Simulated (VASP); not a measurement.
Input of a VASP 6.6.1 run:

Contents of INCAR:

```
ALGO = Normal
DIPOL = 0.5 0.5 0.501
EDIFF = 1E-6
ENCUT = 400
GGA_COMPAT = False
IDIPOL = 3
ISIF = 2
ISMEAR = -1
LASPH = True
LCHARG = False
LDIPOL = True
LREAL = False
LWAVE = False
NBANDS = 15
NELM = 120
NELMDL = -8
PREC = Accurate
SIGMA = 0.02
```

File KPOINTS:

```
k-points
0
Gamma
  15 15 1
```

POSCAR

```
SiSeS
1.0
    3.0746420795      0.0000000000      0.0000000000
   -1.5373210398      2.6627181484      0.0000000000
    0.0000000000      0.0000000000     18.7369000000
Si S Se
1 1 1
Direct
    0.0000000000      0.0000000000      0.5040138023
    0.3333333333      0.6666666667      0.5730362669
    0.6666666667      0.3333333333      0.4269637331
```

Potentials or basis: VASP PAW LDA potentials, release 64 (Si, S, Se).

The run is started by

```sh
$ cat potpaw_LDA.64/Si/POTCAR potpaw_LDA.64/S/POTCAR potpaw_LDA.64/Se/POTCAR > POTCAR
$ mpirun -np 1 vasp_std > vasp.out
```

(1) Predict the band gap on the k mesh.

(2) Predict the largest force.

## Answers

(1) 0.07 eV (least direct gap 1.56 eV).

(2) 1.361 eV/Å.

Caveat: the cell differs from its parent crystal (plane stretched by 0.92); semilocal functionals underestimate gaps, and a narrow one can read as zero.

Timing: the LDA single point behind this (3 atoms in its input) took 42 s (wall time) on one MPI rank of Intel Xeon 8481C. The host was shared, so the time is rough.
